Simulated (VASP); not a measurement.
# GaAs in VASP: a series of runs, part 2 of 3

VASP 6.6.1. The steps go on from the part before.

## 3. Single point, PBE

This run uses another cell than the first one.

Input file INCAR:

```
SYSTEM = GaAs
PREC     = Accurate       ! precision mode
ENCUT    = 400            ! plane-wave cutoff, eV
EDIFF    = 1E-6           ! SCF threshold, eV
ISMEAR   = 0              ! smearing method
SIGMA    = 0.02           ! smearing width, eV
LREAL    = .FALSE.        ! projectors in reciprocal space
LASPH    = .TRUE.         ! aspherical terms in the spheres
NELM     = 120            ! most SCF steps
ALGO     = Normal         ! electronic algorithm
ISIF     = 2              ! what is computed and relaxed
LWAVE    = .FALSE.        ! write WAVECAR
LCHARG   = .FALSE.        ! write CHGCAR
LDIPOL   = .TRUE.       
IDIPOL   = 3            
DIPOL    = 0.5 0.5 0.500
GGA      = PE             ! functional
NBANDS   = 16             ! bands
GGA_COMPAT= .FALSE.      
NELMDL   = -8
```

Input file KPOINTS:

```
Automatic mesh
0
G
  9 9 1
  0 0 0
```

Input file POSCAR:

```
GaAs
1.0
    4.1830000000      0.0000000000      0.0000000000
   -2.0915000000      3.6225842640      0.0000000000
    0.0000000000      0.0000000000     28.0000000000
Ga As
1 1
Direct
    0.3333333333      0.6666666667      0.5076607143
    0.6666666667      0.3333333333      0.4923392857
```

Potentials or basis: VASP PAW PBE potentials, release 64 (Ga_d, As).

Started as:

```console
> cat potpaw_PBE.64/Ga_d/POTCAR potpaw_PBE.64/As/POTCAR > POTCAR
> mpirun -np 1 vasp_std > vasp.out
```

OUTCAR:

```text
SYSTEM = GaAs
   PREC = Accurate
   ENCUT = 400
   EDIFF = 1E-6
   ISMEAR = 0
   LREAL = .FALSE.
   LASPH = .TRUE.
   NELM = 120
   ISIF = 2
   GGA = PE
   NELMDL = -8

 ion  position               nearest neighbor table
   1  0.333  0.667  0.508-   2 2.45   2 2.45   2 2.45
   2  0.667  0.333  0.492-   1 2.45   1 2.45   1 2.45

  LATTYP: Found a hexagonal cell.
 ALAT       =     4.1830000000
 C/A-ratio  =     6.6937604590

  Lattice vectors:

 A1 = (   4.1830000000,   0.0000000000,   0.0000000000)
 A2 = (  -2.0915000000,   3.6225842640,   0.0000000000)
 A3 = (   0.0000000000,   0.0000000000,  28.0000000000)

Analysis of symmetry for initial positions (statically):
=====================================================================
 Subroutine PRICEL returns:
 Original cell was already a primitive cell.

 Routine SETGRP: Setting up the symmetry group for a
 hexagonal supercell.

 Subroutine GETGRP returns: Found  6 space group operations
 (whereof  6 operations were pure point group operations)
 out of a pool of 24 trial point group operations.

The static configuration has the point symmetry C_3v.

Analysis of symmetry for dynamics (positions and initial velocities):
=====================================================================
 Subroutine PRICEL returns:
 Original cell was already a primitive cell.

 Routine SETGRP: Setting up the symmetry group for a
 hexagonal supercell.

 Subroutine GETGRP returns: Found  6 space group operations
 (whereof  6 operations were pure point group operations)
 out of a pool of 24 trial point group operations.

The dynamic configuration has the point symmetry C_3v.

 Subroutine INISYM returns: Found  6 space group operations
 (whereof  6 operations are pure point group operations),
 and found     1 'primitive' translations

----------------------------------------------------------------------------------------
[... 105 lines left out ...]
   GGA     = PE    functional components
   LHFCALC =     F    Hartree Fock is set to
   AEXX    =    0.0000 exact exchange contribution
   IVDW    =     0    specifies the selected vdW correction
   LEPSILON=     F    determine dielectric tensor
   LRPA    =     F    only Hartree local field effects (RPA)
 non-spin polarized calculation
 Gauss-broadening in eV      SIGMA  =   0.02
  energy-cutoff  :      400.00
  volume of cell :      424.29
 maximum number of plane-waves:      7749
 NGX is ok and might be reduce to    28
   NGX = 13   NGY = 13   NGZ = 91

 dipolmoment           0.000000      0.000000      0.000002 electrons x Angstroem

 number of electron      18.0000009 magnetization

 dipolmoment           0.000000      0.000000     -0.044674 electrons x Angstroem

 Free energy of the ion-electron system (eV)
  ---------------------------------------------------
  ext. energy  EPLUGINS =         0.00000000
  ---------------------------------------------------
  free energy    TOTEN  =        -7.39401863 eV

  energy without entropy =       -7.39400810  energy(sigma->0) =       -7.39401337

 E-fermi :  -4.1998     XC(G=0):  -1.5417

 val. band max:       -4.2394517375   @ k =   0.3333   0.3333   0.0000
 cond. band min:      -4.1633863519   @ k =   0.0000   0.0000   0.0000
 fundamental gap:      0.0760653856
 Fermi energy:        -4.1997831223

 k-point     1 :       0.0000    0.0000    0.0000
  band No.  band energies     occupation
      1     -18.9796      2.00000
      2     -18.8830      2.00000
      3     -18.8830      2.00000
      4     -18.8419      2.00000
      5     -18.8419      2.00000
      6     -15.2628      2.00000
[... 205 lines left out ...]
      3     -18.8827      2.00000
      4     -18.8556      2.00000
      5     -18.8184      2.00000
      6     -13.8460      2.00000
[... 8 lines left out ...]
     15       3.1688      0.00000
     16       3.5873      0.00000

------------------------ aborting loop because EDIFF is reached ----------------------------------------

 vacuum level on the upper side and lower side of the slab       (xc-potential included)        -0.267         0.255

  FORCE on cell =-STRESS in cart. coord.  units (eV):
  Direction    XX          YY          ZZ          XY          YZ          ZX
  --------------------------------------------------------------------------------------
  -------------------------------------------------------------------------------------
  Total       -1.7192406     -1.7192406      0.0218469      0.0000000      0.0000000     -0.0000000
  in kB       -6.4920648     -6.4920648      0.0824964      0.0000000      0.0000000     -0.0000000
  external PRESSURE =      -4.3005444 kB  Pullay stress =       0.0000000 kB

 VOLUME and BASIS-vectors are now :
 -----------------------------------------------------------------------------
  energy-cutoff  :      400.00
  volume of cell :      424.29
      direct lattice vectors                 reciprocal lattice vectors
     4.183000000  0.000000000  0.000000000     0.239062874  0.138023014  0.000000000
    -2.091500000  3.622584264  0.000000000     0.000000000  0.276046029  0.000000000
     0.000000000  0.000000000 28.000000000     0.000000000  0.000000000  0.035714286

 POSITION                                       TOTAL-FORCE (eV/Angst)
 -----------------------------------------------------------------------------------
     -0.00000      2.41506     14.21450         0.000000     -0.000000      0.190135
      2.09150      1.20753     13.78550        -0.000000      0.000000     -0.190135
 -----------------------------------------------------------------------------------
    total drift:                               -0.000005      0.000003      0.000088

  FREE ENERGIE OF THE ION-ELECTRON SYSTEM (eV)
  ---------------------------------------------------
  free  energy   TOTEN  =        -7.3940186296 eV

  energy  without entropy=       -7.3940081008  energy(sigma->0) =       -7.39401337

 vacuum level on the upper side and lower side of the slab         0.666         1.201
```

OSZICAR:

```text
N       E                     dE             d eps       ncg     rms          rms(c)
DAV:   1     0.670487883576E+02    0.67049E+02   -0.62582E+03   480   0.646E+02
DAV:   2    -0.787128438191E+00   -0.67836E+02   -0.65971E+02   472   0.149E+02
DAV:   3    -0.740699030024E+01   -0.66199E+01   -0.65733E+01   496   0.468E+01
[... 16 lines left out ...]
DAV:  20    -0.739397358262E+01   -0.46669E-04   -0.28551E-06   392   0.952E-03    0.965E-04
DAV:  21    -0.739400388668E+01   -0.30304E-04   -0.18282E-06   352   0.366E-03    0.471E-04
DAV:  22    -0.739401012000E+01   -0.62333E-05   -0.13819E-07   384   0.150E-03    0.371E-04
DAV:  23    -0.739401783449E+01   -0.77145E-05   -0.36048E-07   392   0.149E-03    0.138E-04
DAV:  24    -0.739401862962E+01   -0.79512E-06   -0.65213E-09   440   0.591E-04
   1 F= -.73940186E+01 E0= -.73940134E+01  d E =-.105288E-04
```

It took 86 s on 1 thread of Intel Xeon (Emerald Rapids), shared host; peak memory 0.39 GiB.

What came out:

```yaml
Free_energy: -7.3940 eV
Largest_force: 0.190 eV/Å
Band_gap_on_the_k_mesh: 0.08 eV (least direct gap 0.65 eV)
```

Forces on the atoms (eV/Å):
```
Ga   0.000  0.000  0.190
As   0.000  0.000 -0.190
```

Levels at points of the mesh, in eV from the valence-band top:
```csv
k point,band 7,band 8,band 9,band 10,band 11,band 12
"(0.00, 0.00, 0.00)",-2.24,-0.57,-0.57,0.08,3.66,4.53
```

Caveat: semilocal functionals underestimate gaps, and a narrow one can read as zero.

[end of part 2 of 3]

The gap in the log of VASP goes by the Fermi energy; the results here count the filled bands.